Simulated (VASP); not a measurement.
Input of a VASP 6.6.1 run:

The input INCAR:

```
SYSTEM = HCO2
PREC     = Accurate       ! precision mode
ENCUT    = 520            ! plane-wave cutoff, eV
EDIFF    = 1E-6           ! SCF threshold, eV
ISMEAR   = -1             ! smearing method
SIGMA    = 0.05           ! smearing width, eV
LREAL    = Auto         
LASPH    = .True.         ! aspherical terms in the spheres
NELM     = 100            ! most SCF steps
ALGO     = Normal         ! electronic algorithm
ISIF     = 2              ! what is computed and relaxed
LWAVE    = .False.        ! write WAVECAR
LCHARG   = .False.        ! write CHGCAR
GGA      = PE             ! functional
NBANDS   = 48             ! bands
```

The input KPOINTS:

```
regular mesh
0
Gamma
  2 2 2
  0 0 0
```

The input POSCAR:

```
HCO2
1.0
    5.3798660000      0.0000000000      0.0000000000
    0.0000000000      6.0727260000      0.0000000000
   -2.3937950000      0.0000000000      4.9518040000
H C O
4 4 8
Direct
    1.0112729308      0.4264970954      0.8182876382
   -0.0828661337      0.7997890898      0.6924950988
    0.0759690382      0.6800734958      0.2204045233
    0.9432806041      0.1857814761      0.4016314054
    0.4232066904      0.5230270557      1.0249395978
    0.6032859730      0.0230374300      0.5066840287
    0.7041433664      0.5374686755      0.0085625360
    0.2982116436      1.0505166872      0.5287164032
    0.4263446122      0.5765120969      0.2408213249
    0.6820109125      0.1780419535      0.3954922287
    0.7165588579      0.4378758403      0.8051611090
    0.2875420175      0.9480421149      0.7150727290
    0.2024291709      0.4534207537      0.8197618484
    0.7331773363      0.8488774234      0.6559023742
    0.8623117854      0.6980390685      0.1501472999
    0.1232553767      0.1998937545      0.3641905051
```

Potentials or basis: VASP PAW PBE potentials, release 64 (H, C, O).

The run is started by

```bash
$ cat potpaw_PBE.64/H/POTCAR potpaw_PBE.64/C/POTCAR potpaw_PBE.64/O/POTCAR > POTCAR
$ mpirun -np 1 vasp_std > vasp.out
```

Estimate the pressure.

-3.9 GPa.

What does it give for the largest force?

5.046 eV/Å.

Predict the band gap on the k mesh.

2.68 eV, indirect (least direct gap 2.82 eV).

Stress tensor (GPa, compression positive):
```
-7.22  0.10 -2.22
 0.10 -3.71  3.31
-2.22  3.31 -0.66
```

Caveat: the k points lie up to 0.65 Å⁻¹ apart; forces of over 1 eV/Å act on the atoms, so gaps and moduli don't describe the material at rest. PBE gaps usually lie below the measured ones, often by a third to a half.

The PBE single point behind this (16 atoms in its input) took 88 s of wall time on one MPI rank of Intel Xeon Platinum 8375C (Ice Lake). The host was shared, so the time is rough.
